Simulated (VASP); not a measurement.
# HfN: single point with PBE

HfN:

```
Hf N
1.0
     0.00000    2.32267    2.13685
     2.32267    0.00000    2.13685
     2.32267    2.32267    0.00000
Hf N
1 1
Direct
  0.00000 0.00000 0.00000
  0.50000 0.50000 0.50000
```

This cell differs from its parent crystal: ratio of the length along z to the lengths across it x 0.92, volume and fractional coordinates fixed.

```json
{"Program": "VASP 6.6.1", "Task": "single point", "Functional": "PBE", "Potentials or basis": "VASP PAW PBE potentials, release 64 (Hf_pv, N)", "Cutoff": "520 eV", "k mesh": "20 × 20 × 20", "Occupations": "gaussian, width 0.1 eV", "Spin": "no spin polarisation"}
```

| Item | Value |
| --- | --- |
| Pressure | 7.7 GPa |
| Band gap on the k mesh | zero (an odd number of electrons rules out a gap without spin polarisation) |

Stress tensor (GPa, compression positive):
```
-8.30  0.00  0.00
 0.00 -8.30  0.00
 0.00  0.00 39.83
```

Levels at points of the mesh, in eV from the Fermi level:
| k point | band 4 | band 5 | band 6 | band 7 | band 8 | band 9 | band 10 | band 11 | band 12 | band 13 |
| --- | --- | --- | --- | --- | --- | --- | --- | --- | --- | --- |
| (0.00, 0.00, 0.00) | -17.57 | -3.21 | -3.21 | -2.73 | -0.63 | -0.63 | 0.27 | 0.56 | 1.32 | 3.93 |
| (0.50, 0.00, 0.00) | -14.76 | -8.93 | -6.31 | -6.27 | 3.06 | 3.74 | 4.10 | 4.32 | 7.84 | 9.12 |
| (0.50, 0.50, 0.00) | -16.46 | -4.78 | -4.00 | -3.99 | -3.99 | 4.14 | 5.46 | 5.46 | 5.53 | 8.80 |
| (0.50, 0.00, 0.50) | -16.52 | -5.72 | -3.79 | -3.72 | -3.32 | 3.44 | 4.93 | 5.94 | 6.20 | 7.98 |

Run time: 82 s on 1 thread of Intel(R) Xeon(R) Platinum 8259CL CPU @ 2.50GHz (Skylake/Cascade Lake), on a shared host, peak memory 0.32 GiB.

Caveat: the stress differs along the axes, from -8 to 40 GPa; spin-orbit coupling is left out, which moves the levels of the heavy elements; an odd number of electrons without spin polarisation forces a metal; a magnetic or distorted state may lie lower.
